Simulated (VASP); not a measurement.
A run of VASP 6.6.1 is set up as follows.

File INCAR:

```
SYSTEM = Al32H
PREC = Accurate
ENCUT = 400
EDIFF = 1E-6
ISMEAR = 0
SIGMA = 0.05
LREAL = Auto
LASPH = .TRUE.
NELM = 120
ALGO = Normal
ISIF = 2
LWAVE = .FALSE.
LCHARG = .FALSE.
GGA = PE
NBANDS = 70
GGA_COMPAT = .FALSE.
```

File KPOINTS:

```
Automatic mesh
0
G
  2 2 2
  0 0 0
```

File POSCAR:

```
Al32H
1.0
    8.1000000000      0.0000000000      0.0000000000
    0.0000000000      8.1000000000      0.0000000000
    0.0000000000      0.0000000000      8.1000000000
Al H
32 1
Direct
    0.5000233333     -0.0027630864      0.0002001235
    0.7482275309      0.2500709877      0.0002330864
    0.7476950617     -0.0023350617      0.2523369136
    0.0006640741     -0.0018187654      0.0002275309
    0.2515803704      0.2500670370      0.0002202469
    0.5000300000      0.5027553086      0.0002039506
    0.7471518519      0.7500011111      0.0001827160
    0.2524653086     -0.0024164198      0.2524530864
    0.5000377778      0.2500633333      0.2527423457
    0.7476793827      0.5023623457      0.2523633333
    0.5002087654      0.0047496296      0.5000718519
    0.7471592593      0.2500556790      0.5000039506
    0.7477688889     -0.0022376543      0.7477623457
    0.0006600000      0.5018041975      0.0002260494
    0.2527308642      0.7500076543      0.0002155556
    0.0006553086      0.2500682716      0.2517727160
    0.2524669136      0.5024292593      0.2524488889
    0.5002003704      0.7500206173      0.2455711111
    0.0005803704     -0.0028201235      0.5000133333
    0.2527235802      0.2500656790      0.5000256790
    0.5002048148      0.4953956790      0.5000703704
    0.7552586420      0.7500237037      0.5000788889
    0.2524388889     -0.0024206173      0.7475977778
    0.5000158025      0.2500596296      0.7472313580
    0.7477430864      0.5022696296      0.7477312346
    0.0006007407      0.7500054321      0.2528061728
    0.0005903704      0.5028120988      0.5000155556
    0.2460739506      0.7500195062      0.5000649383
    0.0006686420      0.2500698765      0.7481779012
    0.2524503704      0.5024379012      0.7475974074
    0.5002134568      0.7500220988      0.7549053086
    0.0005680247      0.7500032099      0.7471666667
    0.5028556790      0.7502165432      0.5007390123
```

Potentials or basis: VASP PAW PBE potentials, release 64 (Al, H).

Command:

```sh
$ cat potpaw_PBE.64/Al/POTCAR potpaw_PBE.64/H/POTCAR > POTCAR
$ mpirun -np 1 vasp_std > vasp.out
```

Question: Estimate the pressure.

Answer: 0.5 GPa.

Question: Estimate the band gap on the k mesh.

Answer: Zero (an odd number of electrons rules out a gap without spin polarisation).

Question: What does it give for the largest force?

Answer: 0.019 eV/Å.

Forces in eV/Å, atoms in the order of the input:
```
Al  -0.001  0.016 -0.001
Al  -0.006  0.000 -0.001
Al   0.011  0.007 -0.004
Al  -0.002 -0.004 -0.001
Al   0.011  0.000 -0.001
Al  -0.001 -0.015 -0.001
Al   0.019  0.000 -0.001
Al  -0.007  0.013 -0.010
Al  -0.001 -0.001 -0.012
Al   0.012 -0.007 -0.005
Al   0.001 -0.011  0.001
Al   0.018  0.000  0.000
Al   0.008  0.004  0.005
Al  -0.002  0.005 -0.001
Al  -0.010  0.000 -0.002
Al  -0.003  0.000  0.006
Al  -0.008 -0.013 -0.011
Al   0.002  0.000  0.006
Al  -0.004  0.017  0.000
Al  -0.010 -0.001 -0.001
Al   0.002  0.010  0.001
Al  -0.011  0.000  0.001
Al  -0.005  0.012  0.012
Al  -0.001  0.000  0.016
Al   0.008 -0.004  0.006
Al  -0.004  0.000 -0.013
Al  -0.004 -0.016  0.000
Al   0.003  0.000  0.001
Al  -0.003  0.000 -0.005
Al  -0.006 -0.011  0.013
Al   0.002  0.000 -0.011
Al  -0.003  0.000  0.017
H   -0.005  0.000  0.000
```

Caveat: the k points lie up to 0.39 Å⁻¹ apart, too coarse for converged energies and pressures of a metal.

The PBE single point behind this (33 atoms in its input) took 6.1 min of wall time on one MPI rank of Intel Xeon 8259CL. The host was shared, so the time is rough.
